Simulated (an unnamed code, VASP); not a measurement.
**One calculation of FeIr2C6N6, two programs**

```
Ir Fe C N
1.0
     0.00000    5.06214    5.06214
     5.06214    0.00000    5.06214
     5.06214    5.06214    0.00000
Ir Fe C N
2 1 6 6
Direct
  0.50000 0.50000 0.50000
  0.25000 0.25000 0.25000
  0.00000 0.00000 0.00000
  0.81000 0.19000 0.19000
  0.81000 0.19000 0.81000
  0.19000 0.81000 0.81000
  0.19000 0.81000 0.19000
  0.81000 0.81000 0.19000
  0.19000 0.19000 0.81000
  0.69000 0.31000 0.31000
  0.69000 0.31000 0.69000
  0.31000 0.69000 0.69000
  0.31000 0.69000 0.31000
  0.69000 0.69000 0.31000
  0.31000 0.31000 0.69000
```

Alike in both runs: task single point; functional PBE; k mesh 6 × 6 × 6; occupations fermi-dirac, width 0.03 eV; no spin polarisation.

```csv
,VASP,unnamed code
version,VASP 6.6.1,unnamed code
potentials or method,"VASP PAW PBE potentials, release 64 (Ir, Fe, C, N)",PAW plane waves
plane-wave cutoff (eV),600,420
valence electrons in the cell,80,104
```

```csv
,VASP,unnamed code,unnamed code less VASP
pressure (GPa),-4.4,-4.9,-0.51
rms of the force components (eV/Å),2.187,2.216,+0.0294
```

Atom by atom the forces differ by 0.051 eV/Å (rms over components). VASP's potentials hold 80 valence electrons a cell and the unnamed code's 104, so a difference there can come from the potentials and not from the codes. The unnamed code's warnings: xc potential rough in thin density.

Neither program's run includes spin-orbit coupling. Noted on VASP's run: the standard files for N, O and F lose accuracy on very short bonds.
